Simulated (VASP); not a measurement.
TiB: single point with LDA

Crystal: TiB.

```
Ti B
1.0
     0.00000    2.10100    2.10100
     2.10100    0.00000    2.10100
     2.10100    2.10100    0.00000
Ti B
1 1
Direct
  0.05342 0.31559 0.31549
  0.19658 0.93441 0.93451
```

```
Program                : VASP 6.6.1
Task                   : single point
Functional             : LDA
Potentials or basis    : VASP PAW LDA potentials, release 64 (Ti_sv, B)
Cutoff                 : 520 eV
k mesh                 : 9 × 9 × 9
Occupations            : fermi-dirac, width 0.05 eV
Spin                   : no spin polarisation
Dipole correction      : no
Further INCAR settings : ALGO = Normal; EDIFF = 1e-06; NBANDS = 14
```

```yaml
Pressure: 97.5 GPa
Largest_force: 5.495 eV/Å
```

Forces on the atoms (eV/Å):
```
Ti   3.168 -3.168 -3.182
B   -3.168  3.168  3.182
```

Stress tensor (GPa, compression positive):
```
 97.41  52.94  53.02
 52.94  97.41 -53.02
 53.02 -53.02  97.56
```

Levels at points of the mesh, in eV from the Fermi level:
| k point | band 5 | band 6 | band 7 | band 8 | band 9 | band 10 | band 11 | band 12 |
| --- | --- | --- | --- | --- | --- | --- | --- | --- |
| (0.00, 0.00, 0.00) | -9.39 | -1.95 | -1.94 | 0.03 | 2.16 | 2.16 | 6.36 | 11.75 |

It took 21 s on 1 thread of Intel(R) Xeon(R) Platinum 8488C (Sapphire Rapids), on a shared host, peak memory 0.17 GiB.

Caveat: forces of over 1 eV/Å act on the atoms, so gaps and moduli don't describe the material at rest.
